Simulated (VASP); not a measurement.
# BiTe (P6_3/mmc) in VASP: notebook, part 2 of 2

VASP 6.6.1.

## Step 4: Single point, PBE (36.51 Å³/atom)

This run uses another cell than the first one, of 36.51 Å³/atom.

The input, INCAR:

```
SYSTEM = BiTe
ALGO = Normal ; EDIFF = 1E-7
ENCUT = 520 ; GGA = PE
ISIF = 2 ; ISMEAR = 0
LASPH = .TRUE. ; LCHARG = .FALSE.
LREAL = .FALSE. ; LWAVE = .FALSE.
NBANDS = 29 ; NELM = 80
PREC = Accurate ; SIGMA = 0.05
```

The input, KPOINTS:

```
k-points
0
G
  8 8 6
  0 0 0
```

The input, POSCAR:

```
BiTe
1.0
    4.3999152341      0.0000000000      0.0000000000
   -2.1999576171      3.8104383673      0.0000000000
    0.0000000000      0.0000000000      8.7113869685
Bi Te
2 2
Direct
    0.3333333333      0.6666666667      0.2500000000
    0.6666666667      0.3333333333      0.7500000000
    0.0000000000      0.0000000000      0.0000000000
    0.0000000000      0.0000000000      0.5000000000
```

Potentials or basis: VASP PAW PBE potentials, release 64 (Bi_d, Te).

Started as:

```
> cat potpaw_PBE.64/Bi_d/POTCAR potpaw_PBE.64/Te/POTCAR > POTCAR
> mpirun -np 1 vasp_std > vasp.out
```

OUTCAR:

```text
SYSTEM = BiTe
   EDIFF = 1E-7
   ENCUT = 520
   GGA = PE
   ISIF = 2
   ISMEAR = 0
   LASPH = .TRUE.
   LREAL = .FALSE.
   NELM = 80
   PREC = Accurate

 ion  position               nearest neighbor table
   1  0.333  0.667  0.250-   3 3.35   4 3.35   3 3.35   4 3.35   3 3.35   4 3.35
   2  0.667  0.333  0.750-   3 3.35   4 3.35   3 3.35   4 3.35   3 3.35   4 3.35
   3  0.000  0.000  0.000-   1 3.35   2 3.35   2 3.35   1 3.35   2 3.35   1 3.35
   4  0.000  0.000  0.500-   1 3.35   2 3.35   2 3.35   1 3.35   2 3.35   1 3.35

  LATTYP: Found a hexagonal cell.
 ALAT       =     4.3999152341
 C/A-ratio  =     1.9798988174

  Lattice vectors:

 A1 = (   4.3999152341,   0.0000000000,   0.0000000000)
 A2 = (  -2.1999576171,   3.8104383673,   0.0000000000)
 A3 = (   0.0000000000,   0.0000000000,   8.7113869685)

Analysis of symmetry for initial positions (statically):
=====================================================================
 Subroutine PRICEL returns:
 Original cell was already a primitive cell.

 Routine SETGRP: Setting up the symmetry group for a
 hexagonal supercell.

 Subroutine GETGRP returns: Found 24 space group operations
 (whereof 12 operations were pure point group operations)
 out of a pool of 24 trial point group operations.

The static configuration has the point symmetry D_3d.
 The point group associated with its full space group is D_6h.

Analysis of symmetry for dynamics (positions and initial velocities):
=====================================================================
 Subroutine PRICEL returns:
 Original cell was already a primitive cell.

 Routine SETGRP: Setting up the symmetry group for a
 hexagonal supercell.

 Subroutine GETGRP returns: Found 24 space group operations
 (whereof 12 operations were pure point group operations)
 out of a pool of 24 trial point group operations.
[... 122 lines left out ...]
   EFERMI_NEDOS =   21; number of points for ismear=-14 and -15
   IALGO  =     38    algorithm
   IMIX   =      4    mixing-type and parameters
     AMIX     =   0.40;   BMIX     =  1.00
     AMIX_MAG =   1.60;   BMIX_MAG =  1.00
  volume/ion in A,a.u.               =      36.51       246.40
  Fermi-wavevector in a.u.,A,eV,Ry     =   1.080577  2.041995 15.886799  1.167647
  Thomas-Fermi vector in A             =   2.216572
   LORBIT       =      0    0 simple, 1 ext, 2 COOP (PROOUT), +10 PAW based schemes
   GGA     = PE    functional components
   LHFCALC =     F    Hartree Fock is set to
   AEXX    =    0.0000 exact exchange contribution
   IVDW    =     0    specifies the selected vdW correction
   LEPSILON=     F    determine dielectric tensor
   LRPA    =     F    only Hartree local field effects (RPA)
 non-spin polarized calculation
 Gauss-broadening in eV      SIGMA  =   0.05
  energy-cutoff  :      520.00
  volume of cell :      146.05
 maximum number of plane-waves:      3963
 NGX is ok and might be reduce to    36

 number of electron      41.9999999 magnetization

 Free energy of the ion-electron system (eV)
  ---------------------------------------------------
  ext. energy  EPLUGINS =         0.00000000
  ---------------------------------------------------
  free energy    TOTEN  =       -14.10246308 eV

  energy without entropy =      -14.09682409  energy(sigma->0) =      -14.09964358

 E-fermi :   5.7666     XC(G=0):  -9.1266

 val. band max:        5.7601697105   @ k =   0.3750  -0.0000   0.0000
 cond. band min:       5.7665934196   @ k =   0.2500   0.0000   0.0000
 fundamental gap:      0.0064237092
 Fermi energy:         5.7665901146

 k-point     1 :       0.0000    0.0000    0.0000
  band No.  band energies     occupation
      1     -17.5077      2.00000
      2     -17.5057      2.00000
      3     -17.4977      2.00000
      4     -17.4977      2.00000
      5     -17.4976      2.00000
      6     -17.4976      2.00000
[... 757 lines left out ...]
     28      10.9292      0.00000
     29      12.9189      0.00000

 [... further k-points ...]

------------------------ aborting loop because EDIFF is reached ----------------------------------------

  FORCE on cell =-STRESS in cart. coord.  units (eV):
  Direction    XX          YY          ZZ          XY          YZ          ZX
  --------------------------------------------------------------------------------------
  -------------------------------------------------------------------------------------
  Total       -2.9958392     -2.9958392     -2.9871293      0.0000000      0.0000000      0.0000000
  in kB      -32.8641591    -32.8641591    -32.7686119      0.0000000      0.0000000      0.0000000
  external PRESSURE =     -32.8323100 kB  Pullay stress =       0.0000000 kB

 VOLUME and BASIS-vectors are now :
 -----------------------------------------------------------------------------
  energy-cutoff  :      520.00
  volume of cell :      146.05
      direct lattice vectors                 reciprocal lattice vectors
     4.399915234  0.000000000  0.000000000     0.227277106  0.131218498  0.000000000
    -2.199957617  3.810438367  0.000000000     0.000000000  0.262436996  0.000000000
     0.000000000  0.000000000  8.711386968     0.000000000  0.000000000  0.114792283

 POSITION                                       TOTAL-FORCE (eV/Angst)
 -----------------------------------------------------------------------------------
     -0.00000      2.54029      2.17785         0.000000      0.000000      0.000000
      2.19996      1.27015      6.53354        -0.000000     -0.000000     -0.000000
      0.00000      0.00000      0.00000         0.000000      0.000000      0.000000
      0.00000      0.00000      4.35569        -0.000000      0.000000      0.000000
 -----------------------------------------------------------------------------------
    total drift:                               -0.000000      0.000000      0.000000

  FREE ENERGIE OF THE ION-ELECTRON SYSTEM (eV)
  ---------------------------------------------------
  free  energy   TOTEN  =       -14.1024630766 eV

  energy  without entropy=      -14.0968240919  energy(sigma->0) =      -14.09964358
```

It took 3 min on 1 thread of Intel Xeon Platinum 8559C (Emerald Rapids), shared host; peak memory 0.37 GiB.

Results:

| Item | Value |
| --- | --- |
| Free energy | -14.1025 eV |
| Pressure | -3.3 GPa |
| Band gap on the k mesh | zero (bands 21 and 22 overlap by 2.06 eV) |

Caveat: the cell stands under tension; spin-orbit coupling is left out, which moves the levels of the heavy elements.

## Step 5: Overview

```csv
cell,gap on the mesh (eV),pressure (GPa)
"a = 4.272, b = 4.272, c = 8.737 Å, angles 90.0, 90.0, 120.0°, 4 atoms",none,-1.6
"a = 4.330, b = 4.330, c = 8.751 Å, angles 90.0, 90.0, 120.0°, 4 atoms",none,-2.6
"a = 4.400, b = 4.400, c = 8.711 Å, angles 90.0, 90.0, 120.0°, 4 atoms",none,-3.3
```

Alike in all rows: task single point; level PBE; potentials or basis VASP PAW PBE potentials, release 64 (Bi_d, Te); no spin polarisation; k mesh 8 × 8 × 6; cutoff (eV) 520; smearing gaussian 0.05 eV.

Caveats: spin-orbit coupling is left out, which moves the levels of the heavy elements; the cell stands under tension (at least some runs).

Total energies depend on the potentials used, so only differences within one code and one set of settings carry meaning.
